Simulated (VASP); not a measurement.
Input of a VASP 6.6.1 run:

File INCAR:

```
SYSTEM = Bi
  ALGO = Fast
  EDIFF = 1E-7
  ENCUT = 520
  GGA = PS
  ISIF = 2
  ISMEAR = 0
  IVDW = 12
  LASPH = .TRUE.
  LCHARG = .FALSE.
  LREAL = .FALSE.
  LWAVE = .FALSE.
  NBANDS = 14
  NELM = 60
  PREC = Accurate
  SIGMA = 0.15
```

Contents of KPOINTS:

```
k-points
0
G
  18 18 18
  0 0 0
```

File POSCAR:

```
Bi
1.0
   -2.0999716330      2.0999716330      1.8084955703
    2.0999716330     -2.0999716330      1.8084955703
    2.0999716330      2.0999716330     -1.8084955703
Bi
1
Direct
    0.0000000000      0.0000000000      0.0000000000
```

Potentials or basis: VASP PAW PBE potentials, release 64 (Bi_d).

The run is started by

```console
$ cat potpaw_PBE.64/Bi_d/POTCAR > POTCAR
$ mpirun -np 1 vasp_std > vasp.out
```

(1) Predict the dispersion energy per atom.

(2) Estimate the pressure.

(3) Estimate the band gap on the k mesh.

Answers

(1) -0.510 eV.

(2) -5.6 GPa.

(3) zero (an odd number of electrons rules out a gap without spin polarisation).

Caveat: the cell stands under tension; the PAW data sets were made with another functional, which shifts forces and pressure a little; spin-orbit coupling is left out, which moves the levels of the heavy elements.

The PBEsol+D3(BJ) single point behind this took 3.2 min of wall time on one MPI rank of Intel Xeon Platinum 8375C (Ice Lake). The host was shared with other jobs, which can slow a run.
